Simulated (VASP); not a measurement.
# Tl: relaxation of volume and atoms at fixed shape with PBEsol

The system is Tl.

```
CELL_PARAMETERS angstrom
3.45600 0.00000 0.00000
-1.72800 2.99298 0.00000
0.00000 0.00000 5.52500
ATOMIC_POSITIONS crystal
Tl 0.33333 0.66667 0.25000
Tl 0.66667 0.33333 0.75000
```

```yaml
Program: VASP 6.6.1
Task: relaxation of volume and atoms at fixed shape
Functional: PBEsol
Potentials_or_basis: VASP PAW PBE potentials, release 64 (Tl_d)
Cutoff: 600 eV
k_mesh: 14 × 14 × 8
Occupations: fermi-dirac, width 0.05 eV
Spin: no spin polarisation
Dipole_correction: no
Further_INCAR_settings: ALGO = Normal; EDIFF = 1e-06; IBRION = 2; EDIFFG = -0.02; NSW = 80; ISIF = 8
```

```json
{
  "Pressure after relaxing": "0.0 GPa",
  "Band gap on the k mesh": "zero (bands 13 and 14 overlap by 5.79 eV)"
}
```

Final structure:
```xyz
2
Lattice="3.4560 0.0000 0.0000 -1.7280 2.9930 0.0000 0.0000 0.0000 5.5250" Properties=species:S:1:pos:R:3 pbc="T T T"
Tl    0.0000    1.9953    1.3813
Tl    1.7280    0.9977    4.1438
```

Levels at points of the mesh, in eV from the Fermi level:
```csv
k point,band 11,band 12,band 13,band 14,band 15,band 16
"(0.00, 0.00, 0.00)",-10.11,-5.15,-2.91,7.94,7.94,10.02
"(0.50, 0.00, 0.00)",-5.83,-4.75,-0.75,0.46,1.29,3.75
"(0.00, 0.00, 0.50)",-8.67,-8.67,3.30,3.30,8.92,8.92
"(0.50, 0.00, 0.50)",-4.76,-4.76,-2.34,-2.34,5.51,5.51
```

Wall time 47 s on 1 thread of AMD EPYC 9R45 96-Core Processor (Zen 5), on a shared host, peak memory 0.23 GiB.

Caveat: the PAW data sets were made with another functional, which shifts forces and pressure a little; spin-orbit coupling is left out, which moves the levels of the heavy elements.
